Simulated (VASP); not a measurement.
# La in VASP: single point with PBE

Aim: the single point of La with PBE.

All numbers are computed with VASP 6.6.1; they aren't measurements. Logs are shortened: lines on timing, memory, paths and dates and some standing lists are left out, and cuts for length are marked.

### Step 1. The cell of the first run

The cell holds a sublattice, 1 atom: a = 4.320 Å, b = 4.320 Å, c = 4.416 Å, α = 90.00°, β = 90.00°, γ = 120.00°.

### Step 2. Single point, PBE

Input file INCAR:

```
PREC = Accurate
ENCUT = 400
EDIFF = 1E-6
ISMEAR = 0
SIGMA = 0.1
LREAL = False
LASPH = True
NELM = 200
ALGO = Normal
ISIF = 2
LWAVE = False
LCHARG = False
GGA = PE
NBANDS = 12
GGA_COMPAT = False
LMAXMIX = 6
```

Input file KPOINTS:

```
regular mesh
0
Gamma
  9 9 8
```

Input file POSCAR:

```
La
1.0
    4.3200000000      0.0000000000      0.0000000000
   -2.1600000000      3.7412297443      0.0000000000
    0.0000000000      0.0000000000      4.4160000000
La
1
Direct
    0.0000000000      0.0000000000      0.0000000000
```

Potentials or basis: VASP PAW PBE potentials, release 64 (La).

Run with:

```console
$ cat potpaw_PBE.64/La/POTCAR > POTCAR
$ mpirun -np 1 vasp_std > vasp.out
```

OUTCAR:

```text
PREC = Accurate
   ENCUT = 400
   EDIFF = 1E-6
   ISMEAR = 0
   LREAL = False
   LASPH = True
   NELM = 200
   ISIF = 2
   GGA = PE

 ion  position               nearest neighbor table
   1  0.000  0.000  0.000-

  LATTYP: Found a hexagonal cell.
 ALAT       =     4.3200000000
 C/A-ratio  =     1.0222222222

  Lattice vectors:

 A1 = (   4.3200000000,   0.0000000000,   0.0000000000)
 A2 = (  -2.1600000000,   3.7412297443,   0.0000000000)
 A3 = (   0.0000000000,   0.0000000000,   4.4160000000)

Analysis of symmetry for initial positions (statically):
=====================================================================
 Subroutine PRICEL returns:
 Original cell was already a primitive cell.

 Routine SETGRP: Setting up the symmetry group for a
 hexagonal supercell.

 Subroutine GETGRP returns: Found 24 space group operations
 (whereof 24 operations were pure point group operations)
 out of a pool of 24 trial point group operations.

The static configuration has the point symmetry D_6h.

Analysis of symmetry for dynamics (positions and initial velocities):
=====================================================================
 Subroutine PRICEL returns:
 Original cell was already a primitive cell.

 Routine SETGRP: Setting up the symmetry group for a
 hexagonal supercell.

 Subroutine GETGRP returns: Found 24 space group operations
 (whereof 24 operations were pure point group operations)
 out of a pool of 24 trial point group operations.

The dynamic configuration has the point symmetry D_6h.

 Subroutine INISYM returns: Found 24 space group operations
 (whereof 24 operations are pure point group operations),
 and found     1 'primitive' translations

----------------------------------------------------------------------------------------

                                     Primitive cell

  volume of cell :      71.3719

  direct lattice vectors                    reciprocal lattice vectors
     4.320000000  0.000000000  0.000000000     0.231481481  0.133645896  0.000000000
    -2.160000000  3.741229744  0.000000000     0.000000000  0.267291791  0.000000000
     0.000000000  0.000000000  4.416000000     0.000000000  0.000000000  0.226449275

  length of vectors
     4.320000000  4.320000000  4.416000000     0.267291791  0.267291791  0.226449275

  position of ions in fractional coordinates (direct lattice)
     0.000000000  0.000000000  0.000000000

  ion indices of the primitive-cell ions
   primitive index   ion index
                 1           1

----------------------------------------------------------------------------------------

 KPOINTS: regular mesh

Automatic generation of k-mesh.
 Grid dimensions read from file:
 generate k-points for:    9    9    8

 Generating k-lattice:

  Cartesian coordinates                     Fractional coordinates (reciprocal lattice)
     0.025720165  0.014849544  0.000000000     0.111111111  0.000000000  0.000000000
     0.000000000  0.029699088  0.000000000     0.000000000  0.111111111  0.000000000
     0.000000000  0.000000000  0.028306159     0.000000000  0.000000000  0.125000000

  Length of vectors
     0.029699088  0.029699088  0.028306159

  Shift w.r.t. Gamma in fractional coordinates (k-lattice)
     0.000000000  0.000000000  0.000000000

 Subroutine IBZKPT returns following result:
 ===========================================

 Found     60 irreducible k-points:

 Following reciprocal coordinates:
            Coordinates               Weight
  0.000000  0.000000  0.000000      1.000000
  0.111111 -0.000000  0.000000      6.000000
  0.222222 -0.000000  0.000000      6.000000
  0.333333  0.000000  0.000000      6.000000
  0.444444 -0.000000  0.000000      6.000000
  0.111111  0.111111  0.000000      6.000000
[... 16 lines left out ...]
  0.333333  0.222222  0.125000     24.000000
  0.333333  0.333333  0.125000      4.000000
 [... further k-points ...]
   k-points           NKPTS =     60   k-points in BZ     NKDIM =     60   number of bands    NBANDS=     12
   number of dos      NEDOS =    301   number of ions     NIONS =      1
   total plane-waves  NPLWV =  23520
   dimension x,y,z NGX =    28 NGY =   28 NGZ =   30
   dimension x,y,z NGXF=    56 NGYF=   56 NGZF=   60
   ions per type =               1
   NGX,Y,Z   is equivalent  to a cutoff of  10.78, 10.78, 11.29 a.u.
   NGXF,Y,Z  is equivalent  to a cutoff of  21.55, 21.55, 22.59 a.u.
 SYSTEM =  unknown system
   PREC   = accura    normal or accurate (medium, high low for compatibility)
   ISTART =      0    job   : 0-new  1-cont  2-samecut
   ICHARG =      2    charge: 1-file 2-atom 10-const
   ISPIN  =      1    spin polarized calculation?
   LNONCOLLINEAR =      F non collinear calculations
   LSORBIT =      F    spin-orbit coupling
   LASPH  =      T    aspherical Exc in radial PAW
   ENCUT  =  400.0 eV  29.40 Ry    5.42 a.u.   7.04  7.04  7.20*2*pi/ulx,y,z
   NELM   =    200;   NELMIN=  2; NELMDL= -5     # of ELM steps
   EDIFF  = 0.1E-05   stopping-criterion for ELM
   LREAL  =      F    real-space projection
   EDIFFG = 0.1E-04   stopping-criterion for IOM
   NSW    =      0    number of steps for IOM
   IBRION =     -1    ionic relax: 0-MD 1-quasi-New 2-CG
   NFREE  =      0    steps in history (QN), initial steepest desc. (CG)
   ISIF   =      2    stress and relaxation
   ISYM   =      2    0-nonsym 1-usesym 2-fastsym
   POTIM  = 0.5000    time-step for ionic-motion
   TEBEG  =    0.0;   TEEND  =   0.0 temperature during run
   PSTRESS=    0.0 pullay stress
   NELECT =      11.0000    total number of electrons
   NUPDOWN=      -1.0000    fix difference up-down
   EMIN   =  10.00;   EMAX   =-10.00  energy-range for DOS
   EFERMI =   0.00;   METHOD = LEGACY
   ISMEAR =     0;   SIGMA  =   0.10  broadening in eV -4-tet -1-fermi 0-gaus
   EFERMI_NEDOS =   21; number of points for ismear=-14 and -15
   IALGO  =     38    algorithm
   IMIX   =      4    mixing-type and parameters
     AMIX     =   0.40;   BMIX     =  1.00
     AMIX_MAG =   1.60;   BMIX_MAG =  1.00
  volume/ion in A,a.u.               =      71.37       481.64
  Fermi-wavevector in a.u.,A,eV,Ry     =   0.877735  1.658678 10.482179  0.770418
  Thomas-Fermi vector in A             =   1.997724
   LORBIT       =      0    0 simple, 1 ext, 2 COOP (PROOUT), +10 PAW based schemes
   GGA     = PE    functional components
   LHFCALC =     F    Hartree Fock is set to
   AEXX    =    0.0000 exact exchange contribution
   IVDW    =     0    specifies the selected vdW correction
   LEPSILON=     F    determine dielectric tensor
   LRPA    =     F    only Hartree local field effects (RPA)
 non-spin polarized calculation
 Gauss-broadening in eV      SIGMA  =   0.10
  energy-cutoff  :      400.00
  volume of cell :       71.37
 maximum number of plane-waves:      1317
   NGX = 15   NGY = 15   NGZ = 15

 number of electron      10.9999997 magnetization

 Free energy of the ion-electron system (eV)
  ---------------------------------------------------
  ext. energy  EPLUGINS =         0.00000000
  ---------------------------------------------------
  free energy    TOTEN  =        -3.67222962 eV

  energy without entropy =       -3.64435918  energy(sigma->0) =       -3.65829440

 E-fermi :   2.9898     XC(G=0):  -7.1995

 val. band max:        2.9869911758   @ k =   0.2222  -0.0000   0.1250
 cond. band min:       2.9919208739   @ k =   0.3333   0.1111   0.1250
 fundamental gap:      0.0049296981
 Fermi energy:         2.9898413602

 k-point     1 :       0.0000    0.0000    0.0000
  band No.  band energies     occupation
      1     -31.0509      2.00000
      2     -14.6191      2.00000
      3     -14.4839      2.00000
      4     -14.4839      2.00000
      5       0.3458      2.00000
      6       2.6637      2.00000
      7       3.4989      0.00000
      8       3.6206      0.00000
      9       3.6659      0.00000
     10       3.6660      0.00000
     11       3.6765      0.00000
     12       3.6766      0.00000

 k-point     2 :       0.1111   -0.0000    0.0000
  band No.  band energies     occupation
      1     -31.0486      2.00000
      2     -14.6156      2.00000
      3     -14.5151      2.00000
      4     -14.4913      2.00000
      5       0.5311      2.00000
      6       2.7424      1.99953
      7       3.4217      0.00000
      8       3.6258      0.00000
      9       3.6613      0.00000
     10       3.6663      0.00000
     11       3.6754      0.00000
     12       3.7021      0.00000

 k-point     3 :       0.2222   -0.0000    0.0000
  band No.  band energies     occupation
      1     -31.0428      2.00000
      2     -14.6069      2.00000
      3     -14.5927      2.00000
      4     -14.5099      2.00000
      5       1.0292      2.00000
      6       2.9052      1.76874
      7       3.2594      0.00014
      8       3.6373      0.00000
      9       3.6391      0.00000
     10       3.6626      0.00000
     11       3.6766      0.00000
     12       3.6856      0.00000

 k-point     4 :       0.3333    0.0000    0.0000
  band No.  band energies     occupation
      1     -31.0362      2.00000
      2     -14.6790      2.00000
      3     -14.5968      2.00000
      4     -14.5308      2.00000
      5       1.6307      2.00000
      6       2.8825      1.87096
      7       3.4018      0.00000
      8       3.6138      0.00000
      9       3.6161      0.00000
     10       3.6391      0.00000
     11       3.6815      0.00000
     12       3.7236      0.00000

 k-point     5 :       0.4444   -0.0000    0.0000
  band No.  band energies     occupation
      1     -31.0319      2.00000
      2     -14.7343      2.00000
      3     -14.5903      2.00000
      4     -14.5444      2.00000
      5       1.9515      2.00000
      6       3.0086      0.79034
      7       3.5333      0.00000
      8       3.5805      0.00000
      9       3.6021      0.00000
     10       3.6297      0.00000
     11       3.6652      0.00000
     12       3.7435      0.00000

 k-point     6 :       0.1111    0.1111    0.0000
  band No.  band energies     occupation
      1     -31.0446      2.00000
      2     -14.6095      2.00000
      3     -14.5666      2.00000
      4     -14.5071      2.00000
      5       0.8773      2.00000
      6       2.8832      1.86865
      7       3.2695      0.00008
      8       3.6360      0.00000
      9       3.6460      0.00000
     10       3.6569      0.00000
     11       3.6813      0.00000
     12       3.6980      0.00000

 k-point     7 :       0.2222    0.1111    0.0000
  band No.  band energies     occupation
      1     -31.0384      2.00000
      2     -14.6421      2.00000
      3     -14.6001      2.00000
      4     -14.5333      2.00000
      5       1.4658      2.00000
      6       2.9715      1.20417
      7       3.2035      0.00252
      8       3.6111      0.00000
      9       3.6431      0.00000
     10       3.6467      0.00000
     11       3.6705      0.00000
     12       3.7001      0.00000

 k-point     8 :       0.3333    0.1111    0.0000
  band No.  band energies     occupation
      1     -31.0329      2.00000
      2     -14.7070      2.00000
      3     -14.5918      2.00000
      4     -14.5565      2.00000
      5       2.0012      2.00000
      6       2.9373      1.54278
      7       3.4465      0.00000
      8       3.5718      0.00000
      9       3.6183      0.00000
     10       3.6383      0.00000
     11       3.6674      0.00000
     12       3.7046      0.00000
[... 166 lines left out ...]
 k-point    20 :       0.3333    0.1111    0.1250
  band No.  band energies     occupation
      1     -31.0318      2.00000
      2     -14.7046      2.00000
      3     -14.6122      2.00000
      4     -14.5547      2.00000
      5       2.1104      2.00000
      6       2.9919      0.97654
      7       3.4501      0.00000
      8       3.5278      0.00000
      9       3.6092      0.00000
     10       3.6224      0.00000
     11       3.6739      0.00000
     12       3.7265      0.00000

 k-point    21 :       0.4444    0.1111    0.1250
  band No.  band energies     occupation
      1     -31.0297      2.00000
      2     -14.7298      2.00000
      3     -14.6088      2.00000
      4     -14.5639      2.00000
      5       2.2418      2.00000
      6       3.2509      0.00022
      7       3.2976      0.00001
      8       3.5594      0.00000
      9       3.5960      0.00000
     10       3.6163      0.00000
     11       3.6710      0.00000
     12       3.7319      0.00000

 k-point    22 :       0.2222    0.2222    0.1250
  band No.  band energies     occupation
      1     -31.0322      2.00000
      2     -14.6813      2.00000
      3     -14.6128      2.00000
      4     -14.5725      2.00000
      5       2.2134      2.00000
      6       2.9823      1.08516
      7       3.3406      0.00000
      8       3.5519      0.00000
      9       3.6089      0.00000
     10       3.6242      0.00000
     11       3.6701      0.00000
     12       3.7224      0.00000

 k-point    23 :       0.3333    0.2222    0.1250
  band No.  band energies     occupation
      1     -31.0289      2.00000
      2     -14.7007      2.00000
      3     -14.6076      2.00000
      4     -14.6064      2.00000
      5       2.6487      2.00000
      6       3.0989      0.12299
      7       3.3906      0.00000
      8       3.5226      0.00000
      9       3.5836      0.00000
     10       3.5991      0.00000
     11       3.6774      0.00000
     12       3.7425      0.00000

 k-point    24 :       0.3333    0.3333    0.1250
  band No.  band energies     occupation
      1     -31.0278      2.00000
      2     -14.6631      2.00000
      3     -14.6631      2.00000
      4     -14.6058      2.00000
      5       3.1305      0.04671
      6       3.1305      0.04671
      7       3.2266      0.00081
      8       3.5426      0.00000
      9       3.5426      0.00000
     10       3.5627      0.00000
     11       3.6998      0.00000
     12       3.7087      0.00000

 [... further k-points ...]
[... 5 lines left out ...]
  --------------------------------------------------------------------------------------
  -------------------------------------------------------------------------------------
  Total       -2.7067234     -2.7067234     -2.0618975      0.0000000      0.0000000      0.0000000
  in kB      -60.7613287    -60.7613287    -46.2860876      0.0000000      0.0000000      0.0000000
  external PRESSURE =     -55.9362483 kB  Pullay stress =       0.0000000 kB

 VOLUME and BASIS-vectors are now :
 -----------------------------------------------------------------------------
  energy-cutoff  :      400.00
  volume of cell :       71.37
      direct lattice vectors                 reciprocal lattice vectors
     4.320000000  0.000000000  0.000000000     0.231481481  0.133645896  0.000000000
    -2.160000000  3.741229744  0.000000000     0.000000000  0.267291791  0.000000000
     0.000000000  0.000000000  4.416000000     0.000000000  0.000000000  0.226449275

 POSITION                                       TOTAL-FORCE (eV/Angst)
 -----------------------------------------------------------------------------------
      0.00000      0.00000      0.00000        -0.000000      0.000000      0.000000
 -----------------------------------------------------------------------------------
    total drift:                               -0.000000      0.000000     -0.000000

  FREE ENERGIE OF THE ION-ELECTRON SYSTEM (eV)
  ---------------------------------------------------
  free  energy   TOTEN  =        -3.6722296210 eV

  energy  without entropy=       -3.6443591845  energy(sigma->0) =       -3.65829440
```

It took 81 s on 1 thread of Intel Xeon 8259CL, shared host; peak memory 0.19 GiB.

What came out:

```
Free energy : -3.6722 eV
Pressure    : -5.6 GPa
```

Caveat: spin-orbit coupling is left out, which moves the levels of the heavy elements.
